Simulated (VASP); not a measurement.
## Sc2Mo: single point with PBE

Crystal: Sc2Mo.

```
Sc Mo
1.0
     0.00000    2.88793    2.88793
     2.88793    0.00000    2.88793
     2.88793    2.88793    0.00000
Sc Mo
2 1
Direct
  0.25000 0.25000 0.25000
  0.75000 0.75000 0.75000
  0.00000 0.00000 0.00000
```

The cell was generated, and may not be a known phase.

| Property | Result |
| --- | --- |
| Program | VASP 6.6.1 |
| Task | single point |
| Functional | PBE |
| Potentials or basis | VASP PAW PBE potentials, release 64 (Sc_sv, Mo_sv) |
| Cutoff | 500 eV |
| k mesh | 6 × 6 × 6 |
| Occupations | gaussian, width 0.1 eV |
| Spin | no spin polarisation |

```json
{
 "Pressure": "44.4 GPa",
 "Band gap on the k mesh": "zero (bands 18 and 19 overlap by 0.81 eV)"
}
```

Levels at points of the mesh, in eV from the Fermi level:
| k point | band 15 | band 16 | band 17 | band 18 | band 19 | band 20 | band 21 | band 22 |
| --- | --- | --- | --- | --- | --- | --- | --- | --- |
| (0.00, 0.00, 0.00) | -2.61 | -0.19 | -0.19 | -0.19 | 0.35 | 0.35 | 0.35 | 5.05 |
| (0.50, 0.00, 0.00) | -1.58 | -1.58 | -0.88 | -0.88 | -0.58 | 1.85 | 1.85 | 3.10 |
| (0.50, 0.50, 0.00) | -0.95 | -0.75 | -0.75 | -0.02 | 0.47 | 0.57 | 3.07 | 3.07 |

It took 21 s on 1 thread of Intel Xeon 8481C, with other jobs on the host, peak memory 0.17 GiB.

Caveat: the cell stands under pressure.
